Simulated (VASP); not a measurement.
Write the native input for VASP 6.6.1 that does the following.

* Task: single point
* Functional: r2SCAN
* Potentials or basis: VASP PAW PBE potentials, release 64 (Sn_d)
* Cutoff: 550 eV
* k mesh: 12 × 12 × 12
* Occupations: gaussian, width 0.1 eV
* Spin: no spin polarisation
* Dipole correction: no
* Further INCAR settings: ALGO = Normal; EDIFF = 1e-06; NBANDS = 21

The system is Sn.

```
Sn
1.0
     0.00000    3.28321    3.28321
     3.28321    0.00000    3.28321
     3.28321    3.28321    0.00000
Sn
2
Direct
  0.00000 0.00000 0.00000
  0.25000 0.25000 0.25000
```

This isn't the form of Sn at room conditions, which is tetragonal (white tin).

One way to write it, as run:

POSCAR

```
Sn
1.0
    0.0000000000      3.2832119890      3.2832119890
    3.2832119890      0.0000000000      3.2832119890
    3.2832119890      3.2832119890      0.0000000000
Sn
2
Direct
    0.0000000000      0.0000000000      0.0000000000
    0.2500000000      0.2500000000      0.2500000000
```

INCAR.step1

```
SYSTEM = Sn
PREC = Accurate
ENCUT = 550
ISMEAR = 0
SIGMA = 0.1
LREAL = .FALSE.
LASPH = .TRUE.
NELM = 120
NBANDS = 21
GGA = PE
ALGO = Normal
EDIFF = 1E-5
LWAVE = .TRUE.
LCHARG = .FALSE.
GGA_COMPAT = .FALSE.
```

INCAR.step2

```
SYSTEM = Sn
PREC = Accurate
ENCUT = 550
EDIFF = 1E-6
ISMEAR = 0
SIGMA = 0.1
LREAL = .FALSE.
LASPH = .TRUE.
NELM = 120
ALGO = Normal
ISIF = 2
LWAVE = .FALSE.
LCHARG = .FALSE.
METAGGA = R2SCAN
LMIXTAU = .TRUE.
NBANDS = 21
ISTART = 1
GGA_COMPAT = .FALSE.
```

KPOINTS

```
Automatic mesh
0
G
  12 12 12
  0 0 0
```

Potentials or basis: VASP PAW PBE potentials, release 64 (Sn_d).

Command:

```console
$ cat potpaw_PBE.64/Sn_d/POTCAR > POTCAR
$ cp INCAR.step1 INCAR
$ mpirun -np 1 vasp_std > vasp.out
$ cp INCAR.step2 INCAR
$ mpirun -np 1 vasp_std > vasp.out
```

Results of the run:

```yaml
Pressure: 0.0 GPa
Band_gap_on_the_k_mesh: zero (filled and empty bands touch)
```

Caveat: the PAW data sets were made with another functional, which shifts forces and pressure a little; spin-orbit coupling is left out, which moves the levels of the heavy elements.

Run time: 5.7 min on 1 thread of Intel Xeon 8481C, on a shared host, peak memory 0.27 GiB.
